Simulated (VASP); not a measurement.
Write the native input for VASP 6.6.1 that does the following.

```yaml
Task: single point
Functional: PBE
Potentials_or_basis: VASP PAW PBE potentials, release 64 (Ta_pv)
Cutoff: 500 eV
k_mesh: 12 × 12 × 12
Occupations: fermi-dirac, width 0.05 eV
Spin: collinear spin
Starting_moments: "[0.2] μB"
Fixed_moment: 0.2 μB
Dipole_correction: no
Further_INCAR_settings: ALGO = Normal; EDIFF = 1e-06; NBANDS = 16
```

The structure of Ta lies in POSCAR:

```
Ta
1.0
   -1.6512800000      1.6512800000      1.6512800000
    1.6512800000     -1.6512800000      1.6512800000
    1.6512800000      1.6512800000     -1.6512800000
Ta
1
Direct
    0.0000000000      0.0000000000      0.0000000000
```

One way to write it, as run:

INCAR

```
SYSTEM = Ta
PREC = Accurate ; ENCUT = 500
EDIFF = 1E-6 ; ISMEAR = -1
SIGMA = 0.05 ; LREAL = .False.
LASPH = .True. ; NELM = 200
ALGO = Normal ; ISIF = 2
LWAVE = .False. ; LCHARG = .True.
ISPIN = 2 ; MAGMOM = 0.2
LORBIT = 11 ; NUPDOWN = 0.2
LMAXMIX = 4 ; GGA = PE
LELF = .True. ; LVHAR = .True.
NBANDS = 16 ; GGA_COMPAT = .False.
```

KPOINTS

```
regular mesh
0
Gamma
  12 12 12
  0 0 0
```

Potentials or basis: VASP PAW PBE potentials, release 64 (Ta_pv).

Run with:

```sh
$ cat potpaw_PBE.64/Ta_pv/POTCAR > POTCAR
$ mpirun -np 1 vasp_std > vasp.out
```

It gave:

```
Pressure                                              : 3.0 GPa
Net moment                                            : 0.20 μB per cell
Site moments                                          : Ta +0.12 μB
Valence electrons inside the program's atomic spheres : Ta 8.94
```

Caveat: the total moment is fixed, so each spin has its own Fermi level and the state may be an excited one.

Wall time 37 s on 1 thread of Intel Xeon 8481C, on a shared host, peak memory 0.17 GiB.
